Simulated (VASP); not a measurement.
# GaAs (gw) (Imm2) in VASP: notebook

The runs below take GaAs (gw) through single point, with PBEsol.

All numbers are computed with VASP 6.6.1; they aren't measurements. Logs are shortened: lines on timing, memory, paths and dates and some standing lists are left out, and cuts for length are marked.

## Step 1: The cell of the first run

The structure is orthorhombic, space group Imm2 (No. 44). The conventional cell has a = 4.001 Å, b = 4.042 Å, c = 5.634 Å, α = 90.00°, β = 90.00°, γ = 90.00°. Ga (site symmetry mm2) has 4 As at 2.45 to 2.46 Å within 3.2 Å. As (site symmetry mm2) has 4 Ga at 2.45 to 2.46 Å within 3.2 Å.

## Step 2: Single point, PBEsol

The input, INCAR:

```
SYSTEM = GaAs
PREC = Accurate
ENCUT = 500
EDIFF = 1E-6
ISMEAR = 0
SIGMA = 0.01
LREAL = .FALSE.
LASPH = .TRUE.
NELM = 120
ALGO = Normal
ISIF = 2
LWAVE = .FALSE.
LCHARG = .FALSE.
GGA = PS
NBANDS = 16
GGA_COMPAT = .FALSE.
```

The input, KPOINTS:

```
Automatic mesh
0
G
  4 4 4
  0 0 0
```

The input, POSCAR:

```
GaAs
1.0
    0.0143807524      2.8436303531      2.8171173752
    2.8436303531      0.0143807524      2.8171173752
    2.8580111055      2.8580111055      0.0000000000
Ga As
1 1
Direct
    0.0007053333      0.0007053333     -0.0007053333
    0.2492946667      0.2492946667      0.2507053333
```

Potentials or basis: VASP PAW PBE potentials, release 64 (Ga_d, As).

Started as:

```console
$ cat potpaw_PBE.64/Ga_d/POTCAR potpaw_PBE.64/As/POTCAR > POTCAR
$ mpirun -np 1 vasp_std > vasp.out
```

OUTCAR:

```text
SYSTEM = GaAs
   PREC = Accurate
   ENCUT = 500
   EDIFF = 1E-6
   ISMEAR = 0
   LREAL = .FALSE.
   LASPH = .TRUE.
   NELM = 120
   ISIF = 2
   GGA = PS

 ion  position               nearest neighbor table
   1  0.001  0.001  0.999-   2 2.45   2 2.45   2 2.46   2 2.46
   2  0.249  0.249  0.251-   1 2.45   1 2.45   1 2.46   1 2.46

  LATTYP: Found a body centered orthorhombic cell.
 ALAT       =     4.0011631566
 B/A-ratio  =     1.0101657714
 C/A-ratio  =     1.4081492131

  Lattice vectors:

 A1 = (   2.8436303531,   0.0143807524,  -2.8171173752)
 A2 = (  -2.8436303531,  -0.0143807524,  -2.8171173752)
 A3 = (   0.0143807524,   2.8436303531,   2.8171173752)

Analysis of symmetry for initial positions (statically):
=====================================================================
 Subroutine PRICEL returns:
 Original cell was already a primitive cell.

 Routine SETGRP: Setting up the symmetry group for a
 body centered orthorhombic supercell.

 Subroutine GETGRP returns: Found  4 space group operations
 (whereof  4 operations were pure point group operations)
 out of a pool of  8 trial point group operations.

The static configuration has the point symmetry C_2v.

Analysis of symmetry for dynamics (positions and initial velocities):
=====================================================================
 Subroutine PRICEL returns:
 Original cell was already a primitive cell.

 Routine SETGRP: Setting up the symmetry group for a
 body centered orthorhombic supercell.

 Subroutine GETGRP returns: Found  4 space group operations
 (whereof  4 operations were pure point group operations)
 out of a pool of  8 trial point group operations.

The dynamic configuration has the point symmetry C_2v.

 Subroutine INISYM returns: Found  4 space group operations
 (whereof  4 operations are pure point group operations),
 and found     1 'primitive' translations

----------------------------------------------------------------------------------------

                                     Primitive cell

  volume of cell :      45.5586

  direct lattice vectors                    reciprocal lattice vectors
     0.014380752  2.843630353  2.817117375    -0.176725305  0.176725305  0.177486392
     2.843630353  0.014380752  2.817117375     0.176725305 -0.176725305  0.177486392
     2.858011106  2.858011106  0.000000000     0.174946836  0.174946836 -0.177486392

  length of vectors
     4.002822841  4.002822841  4.041838067     0.306537252  0.306537252  0.304490082

  position of ions in fractional coordinates (direct lattice)
     0.000705333  0.000705333  0.999294667
     0.249294667  0.249294667  0.250705333

  ion indices of the primitive-cell ions
   primitive index   ion index
                 1           1
                 2           2

----------------------------------------------------------------------------------------

 KPOINTS: Automatic mesh

Automatic generation of k-mesh.
 Grid dimensions read from file:
 generate k-points for:    4    4    4

 Generating k-lattice:

  Cartesian coordinates                     Fractional coordinates (reciprocal lattice)
    -0.044181326  0.044181326  0.044371598     0.250000000 -0.000000000  0.000000000
     0.044181326 -0.044181326  0.044371598    -0.000000000  0.250000000  0.000000000
     0.043736709  0.043736709 -0.044371598    -0.000000000 -0.000000000  0.250000000

  Length of vectors
     0.076634313  0.076634313  0.076122521

  Shift w.r.t. Gamma in fractional coordinates (k-lattice)
     0.000000000  0.000000000  0.000000000

 Subroutine IBZKPT returns following result:
 ===========================================

 Found     18 irreducible k-points:

 Following reciprocal coordinates:
            Coordinates               Weight
  0.000000  0.000000  0.000000      1.000000
  0.250000  0.000000  0.000000      4.000000
  0.500000  0.000000  0.000000      2.000000
  0.250000  0.250000  0.000000      2.000000
  0.500000  0.250000  0.000000      4.000000
 -0.250000  0.250000  0.000000      2.000000
[... 10 lines left out ...]
  0.250000  0.250000  0.500000      2.000000
 -0.250000  0.250000  0.500000      2.000000
   k-points           NKPTS =     18   k-points in BZ     NKDIM =     18   number of bands    NBANDS=     16
   number of dos      NEDOS =    301   number of ions     NIONS =      2
   total plane-waves  NPLWV =  27000
   dimension x,y,z NGX =    30 NGY =   30 NGZ =   30
   dimension x,y,z NGXF=    60 NGYF=   60 NGZF=   60
   ions per type =               1   1
   NGX,Y,Z   is equivalent  to a cutoff of  12.46, 12.46, 12.34 a.u.
   NGXF,Y,Z  is equivalent  to a cutoff of  24.92, 24.92, 24.68 a.u.
 SYSTEM =  GaAs
   PREC   = accura    normal or accurate (medium, high low for compatibility)
   ISTART =      0    job   : 0-new  1-cont  2-samecut
   ICHARG =      2    charge: 1-file 2-atom 10-const
   ISPIN  =      1    spin polarized calculation?
   LNONCOLLINEAR =      F non collinear calculations
   LSORBIT =      F    spin-orbit coupling
   LASPH  =      T    aspherical Exc in radial PAW
   ENCUT  =  500.0 eV  36.75 Ry    6.06 a.u.   7.30  7.30  7.37*2*pi/ulx,y,z
   NELM   =    120;   NELMIN=  2; NELMDL= -5     # of ELM steps
   EDIFF  = 0.1E-05   stopping-criterion for ELM
   LREAL  =      F    real-space projection
   EDIFFG = 0.1E-04   stopping-criterion for IOM
   NSW    =      0    number of steps for IOM
   IBRION =     -1    ionic relax: 0-MD 1-quasi-New 2-CG
   NFREE  =      0    steps in history (QN), initial steepest desc. (CG)
   ISIF   =      2    stress and relaxation
   ISYM   =      2    0-nonsym 1-usesym 2-fastsym
   POTIM  = 0.5000    time-step for ionic-motion
   TEBEG  =    0.0;   TEEND  =   0.0 temperature during run
   PSTRESS=    0.0 pullay stress
   NELECT =      18.0000    total number of electrons
   NUPDOWN=      -1.0000    fix difference up-down
   EMIN   =  10.00;   EMAX   =-10.00  energy-range for DOS
   EFERMI =   0.00;   METHOD = LEGACY
   ISMEAR =     0;   SIGMA  =   0.01  broadening in eV -4-tet -1-fermi 0-gaus
   EFERMI_NEDOS =   21; number of points for ismear=-14 and -15
   IALGO  =     38    algorithm
   IMIX   =      4    mixing-type and parameters
     AMIX     =   0.40;   BMIX     =  1.00
     AMIX_MAG =   1.60;   BMIX_MAG =  1.00
  volume/ion in A,a.u.               =      22.78       153.72
  Fermi-wavevector in a.u.,A,eV,Ry     =   1.201275  2.270080 19.634032  1.443061
  Thomas-Fermi vector in A             =   2.337088
   LORBIT       =      0    0 simple, 1 ext, 2 COOP (PROOUT), +10 PAW based schemes
   GGA     = PS    functional components
   LHFCALC =     F    Hartree Fock is set to
   AEXX    =    0.0000 exact exchange contribution
   IVDW    =     0    specifies the selected vdW correction
   LEPSILON=     F    determine dielectric tensor
   LRPA    =     F    only Hartree local field effects (RPA)
 non-spin polarized calculation
 Gauss-broadening in eV      SIGMA  =   0.01
  energy-cutoff  :      500.00
  volume of cell :       45.56
 maximum number of plane-waves:      1168
 NGX is ok and might be reduce to    30
   NGX = 15   NGY = 15   NGZ = 15

 number of electron      17.9999991 magnetization

 Free energy of the ion-electron system (eV)
  ---------------------------------------------------
  ext. energy  EPLUGINS =         0.00000000
  ---------------------------------------------------
  free energy    TOTEN  =        -8.90497736 eV

  energy without entropy =       -8.90497736  energy(sigma->0) =       -8.90497736

 E-fermi :   3.9067     XC(G=0):  -9.7119

 val. band max:        3.8120562323   @ k =   0.0000   0.0000   0.0000
 cond. band min:       4.1548550696   @ k =   0.0000   0.0000   0.0000
 fundamental gap:      0.3427988373
 Fermi energy:         3.9066858613

 k-point     1 :       0.0000    0.0000    0.0000
  band No.  band energies     occupation
      1     -11.0421      2.00000
      2     -11.0419      2.00000
      3     -11.0396      2.00000
      4     -10.9656      2.00000
      5     -10.9640      2.00000
      6      -8.9178      2.00000
[... 8 lines left out ...]
     15      13.7458      0.00000
     16      13.9227      0.00000

 k-point     2 :       0.2500    0.0000    0.0000
  band No.  band energies     occupation
      1     -11.0829      2.00000
      2     -11.0309      2.00000
      3     -11.0294      2.00000
      4     -10.9652      2.00000
      5     -10.9636      2.00000
      6      -8.2226      2.00000
[... 8 lines left out ...]
     15      12.6238      0.00000
     16      12.7578      0.00000

 k-point     3 :       0.5000    0.0000    0.0000
  band No.  band energies     occupation
      1     -11.1187      2.00000
      2     -11.0229      2.00000
      3     -11.0217      2.00000
      4     -10.9614      2.00000
      5     -10.9600      2.00000
      6      -7.1390      2.00000
[... 8 lines left out ...]
     15      15.5118      0.00000
     16      15.5827      0.00000

 k-point     4 :       0.2500    0.2500    0.0000
  band No.  band energies     occupation
      1     -11.1014      2.00000
      2     -11.0186      2.00000
      3     -11.0182      2.00000
      4     -10.9774      2.00000
      5     -10.9575      2.00000
      6      -7.9852      2.00000
[... 8 lines left out ...]
     15      14.7609      0.00000
     16      15.0196      0.00000
[... 210 lines left out ...]
 k-point    16 :       0.5000   -0.0000    0.5000
  band No.  band energies     occupation
      1     -11.1483      2.00000
      2     -10.9932      2.00000
      3     -10.9930      2.00000
      4     -10.9891      2.00000
      5     -10.9528      2.00000
      6      -6.4299      2.00000
[... 8 lines left out ...]
     15      16.7666      0.00000
     16      17.0490      0.00000

 k-point    17 :       0.2500    0.2500    0.5000
  band No.  band energies     occupation
      1     -11.1131      2.00000
      2     -11.0179      2.00000
      3     -11.0175      2.00000
      4     -10.9663      2.00000
      5     -10.9651      2.00000
      6      -7.3073      2.00000
[... 8 lines left out ...]
     15      13.7549      0.00000
     16      16.2374      0.00000

 k-point    18 :      -0.2500    0.2500    0.5000
  band No.  band energies     occupation
      1     -11.1355      2.00000
      2     -11.0111      2.00000
      3     -10.9977      2.00000
      4     -10.9741      2.00000
      5     -10.9619      2.00000
      6      -6.3693      2.00000
[... 8 lines left out ...]
     15      15.7381      0.00000
     16      16.8607      0.00000

------------------------ aborting loop because EDIFF is reached ----------------------------------------

  FORCE on cell =-STRESS in cart. coord.  units (eV):
  Direction    XX          YY          ZZ          XY          YZ          ZX
  --------------------------------------------------------------------------------------
  -------------------------------------------------------------------------------------
  Total       -0.0523584     -0.0523584      0.1077651     -0.1441799      0.0000000      0.0000000
  in kB       -1.8413088     -1.8413088      3.7898204     -5.0704346      0.0000000      0.0000000
  external PRESSURE =       0.0357343 kB  Pullay stress =       0.0000000 kB

 VOLUME and BASIS-vectors are now :
 -----------------------------------------------------------------------------
  energy-cutoff  :      500.00
  volume of cell :       45.56
      direct lattice vectors                 reciprocal lattice vectors
     0.014380752  2.843630353  2.817117375    -0.176725305  0.176725305  0.177486392
     2.843630353  0.014380752  2.817117375     0.176725305 -0.176725305  0.177486392
     2.858011106  2.858011106  0.000000000     0.174946836  0.174946836 -0.177486392

 POSITION                                       TOTAL-FORCE (eV/Angst)
 -----------------------------------------------------------------------------------
      2.85801      2.85801      0.00397         0.000000      0.000000     -0.006298
      1.42901      1.42901      1.40458        -0.000000     -0.000000      0.006298
 -----------------------------------------------------------------------------------
    total drift:                               -0.000000     -0.000000      0.000243

  FREE ENERGIE OF THE ION-ELECTRON SYSTEM (eV)
  ---------------------------------------------------
  free  energy   TOTEN  =        -8.9049773624 eV

  energy  without entropy=       -8.9049773624  energy(sigma->0) =       -8.90497736
```

Run time: 25 s. Hardware: 1 thread of Intel Xeon 8259CL, shared host; peak memory 0.17 GiB.

Results:

- Free energy: -8.9050 eV
- Pressure: 0.0 GPa
- Largest force: 0.006 eV/Å
- Band gap on the k mesh: 0.34 eV, direct

Forces in eV/Å, atoms in the order of the input:
```
Ga   0.000  0.000 -0.006
As   0.000  0.000  0.006
```

Stress tensor (GPa, compression positive):
```
-0.18 -0.51  0.00
-0.51 -0.18  0.00
 0.00  0.00  0.38
```

Levels at points of the mesh, in eV from the valence-band top:
| k point | band 5 | band 6 | band 7 | band 8 | band 9 | band 10 | band 11 | band 12 | band 13 | band 14 |
| --- | --- | --- | --- | --- | --- | --- | --- | --- | --- | --- |
| (0.00, 0.00, 0.00) | -14.78 | -12.73 | -0.09 | -0.01 | 0.00 | 0.34 | 3.57 | 3.60 | 3.68 | 7.31 |
| (0.50, 0.00, 0.00) | -14.77 | -10.95 | -6.69 | -1.25 | -1.15 | 0.80 | 4.44 | 4.54 | 7.49 | 10.21 |
| (0.50, 0.50, 0.00) | -14.76 | -10.21 | -6.84 | -2.82 | -2.70 | 1.23 | 1.49 | 9.98 | 10.03 | 10.82 |
| (0.00, 0.00, 0.50) | -14.77 | -10.99 | -6.70 | -1.17 | -1.13 | 0.90 | 4.52 | 4.55 | 7.54 | 10.14 |
| (0.50, 0.00, 0.50) | -14.76 | -10.24 | -6.89 | -2.70 | -2.69 | 1.32 | 1.55 | 9.95 | 10.02 | 10.76 |

Caveat: the k points lie up to 0.48 Å⁻¹ apart; the PAW data sets were made with another functional, which shifts forces and pressure a little. A k mesh can miss the band edges.

## Step 3: Single point, PBEsol

The input, INCAR:

```
PREC = Accurate
ENCUT = 500
EDIFF = 1E-6
ISMEAR = 0
SIGMA = 0.01
LREAL = False
LASPH = True
NELM = 120
ALGO = Normal
ISIF = 2
LWAVE = False
LCHARG = True
GGA = PS
LELF = True
LVHAR = True
NBANDS = 16
GGA_COMPAT = False
```

The input, KPOINTS:

```
regular mesh
0
Gamma
  4 4 4
```

POSCAR is that of step 2.

Potentials or basis: VASP PAW PBE potentials, release 64 (Ga_d, As).

Started as:

```console
$ cat potpaw_PBE.64/Ga_d/POTCAR potpaw_PBE.64/As/POTCAR > POTCAR
$ mpirun -np 1 vasp_std > vasp.out
```

It took 27 s on 1 thread of Intel Xeon 8259CL, shared host; peak memory 0.17 GiB.

Results (log left out):

- Free energy: -8.9050 eV
- Pressure: 0.0 GPa
- Largest force: 0.006 eV/Å
- Band gap on the k mesh: 0.34 eV, direct

Forces on the atoms (eV/Å):
```
Ga   0.000  0.000 -0.006
As   0.000  0.000  0.006
```

Stress tensor (GPa, compression positive):
```
-0.18 -0.51  0.00
-0.51 -0.18  0.00
 0.00  0.00  0.38
```

Levels at points of the mesh, in eV from the valence-band top:
```csv
k point,band 6,band 7,band 8,band 9,band 10,band 11,band 12,band 13
"(0.00, 0.00, 0.00)",-12.73,-0.09,-0.01,0.00,0.34,3.57,3.60,3.68
"(0.50, 0.00, 0.00)",-10.95,-6.69,-1.25,-1.15,0.80,4.44,4.54,7.49
"(0.50, 0.50, 0.00)",-10.21,-6.84,-2.82,-2.70,1.23,1.49,9.98,10.03
"(0.00, 0.00, 0.50)",-10.99,-6.70,-1.17,-1.13,0.90,4.52,4.55,7.54
"(0.50, 0.00, 0.50)",-10.24,-6.89,-2.70,-2.69,1.32,1.55,9.95,10.02
```

Caveat: the k points lie up to 0.48 Å⁻¹ apart; the PAW data sets were made with another functional, which shifts forces and pressure a little.
